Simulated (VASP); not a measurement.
Crystal: Ho3N.

```xyz
4
Lattice="2.0453 -4.4782 0.0000 2.0453 4.4782 0.0000 0.0000 0.0000 4.5821" Properties=species:S:1:pos:R:3 pbc="T T T"
Ho    2.0453   -2.3977    2.2911
Ho    2.0453    2.3977    2.2911
Ho    2.0453    0.0000    2.2911
N     2.0453    0.0000    0.0000
```

The cell was generated, and may not be a known phase.

```yaml
Program: VASP 6.6.1
Task: relaxation of cell and atoms
Functional: PBE
Potentials_or_basis: VASP PAW PBE potentials, release 64 (Ho_3, N), 4f in core
Cutoff: 600 eV
k_mesh: 5 × 5 × 4
Occupations: gaussian, width 0.2 eV
Spin: no spin polarisation
```

At the start: pressure 55.6 GPa; volume 20.98 Å³/atom.

Q: Where does the relaxation end?

A: Over 15 steps the energy falls by 3083.3 meV/atom and the volume is 31.55 Å³/atom (+50.4 %); space group Cmmm (No. 65, to 0.1 Å) before and after.

The path:
| step | energy change (eV) | largest force (eV/Å) | pressure (GPa) | volume (Å³) |
| --- | --- | --- | --- | --- |
| 1 | 0.0000 | 8.7607 | 55.56 | 83.94 |
| 2 | -9.8466 | 0.1459 | -7.20 | 184.72 |
| 3 | -11.5756 | 1.6155 | -0.41 | 131.80 |
| 4 | -11.6926 | 1.1359 | -2.96 | 142.24 |
| 5 | -11.6952 | 1.2588 | -2.30 | 139.19 |
| 6 | -11.6887 | 1.3090 | -2.03 | 138.01 |
| 7 | -11.9408 | 1.1575 | -0.07 | 130.03 |
| 8 | -11.9691 | 1.0780 | 1.89 | 125.99 |
| 9 | -12.1286 | 0.8081 | 1.58 | 125.65 |
| 10 | -12.2775 | 0.1456 | 1.26 | 125.01 |
| 11 | -12.2813 | 0.0076 | 1.26 | 124.88 |
| 12 | -12.3138 | 0.0546 | -0.89 | 129.64 |
| 13 | -12.3186 | 0.0378 | -0.37 | 128.10 |
| 14 | -12.3292 | 0.0384 | -0.14 | 127.16 |
| 15 | -12.3331 | 0.0409 | 0.10 | 126.22 |

Final structure:
```
Ho N
1.0
     2.89460   -5.18386    0.00000
     2.89460    5.18386    0.00000
     0.00000    0.00000    4.20581
Ho N
3 1
Direct
  0.83237 0.16763 0.50000
  0.16763 0.83237 0.50000
  0.50000 0.50000 0.50000
  0.50000 0.50000 0.00000
```

Caveat: the volume moved by over 15 % at a fixed basis, so the end points are rough; the run has no spin polarisation; the relaxation stopped at a loose force limit of 0.08 eV/Å, so its end isn't a converged minimum.

The PBE cell relaxation behind this (4 atoms in its input) took 12 min of wall time on one MPI rank of Intel Xeon Platinum 8488C (Sapphire Rapids). Launch command: `mpirun -np 1 vasp_std > vasp.out`. The host was shared with other jobs.
